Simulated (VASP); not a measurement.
Crystal: NaF.

```xyz
2
Lattice="2.7935 0.0000 0.0000 0.0000 2.7935 0.0000 0.0000 0.0000 2.7935" Properties=species:S:1:pos:R:3 pbc="T T T"
Na    0.0000    0.0000    0.0000
F     1.3967    1.3967    1.3967
```

Base run:

| Property | Result |
| --- | --- |
| Program | VASP 6.6.1 |
| Functional | r2SCAN |
| Potentials or basis | VASP PAW PBE potentials, release 64 (Na_pv, F) |
| Cutoff | 660 eV |
| k mesh | 6 × 6 × 6 |
| Occupations | gaussian, width 0.01 eV |
| Spin | no spin polarisation |

Its results: band gap on the k mesh 7.12 eV, indirect (least direct gap 7.46 eV); pressure -1.1 GPa.

Problem. The run is repeated on the same cell with these changes: functional from r2SCAN to PBE; cutoff from 660 eV to 600 eV; k mesh from 6 × 6 × 6 to 10 × 10 × 10. What comes out?

Solution. Band gap on the k mesh 6.11 eV, indirect (least direct gap 6.45 eV); pressure 4.1 GPa.

Several settings changed at once, so the effect can't be laid on one alone.

Caveats: the PAW data sets were made with another functional, which shifts forces and pressure a little (some runs).

A k mesh can miss the band edges.

Wall-clock times with 2 atoms in the input: PBE single point, 12 s; r2SCAN single point, 28 s. They ran on one MPI rank of AMD EPYC 9R45 (Zen 5). Launch command: `mpirun -np 1 vasp_std > vasp.out`. The times give a sense of scale, and aren't a controlled comparison. The hosts were shared, so the times are rough.
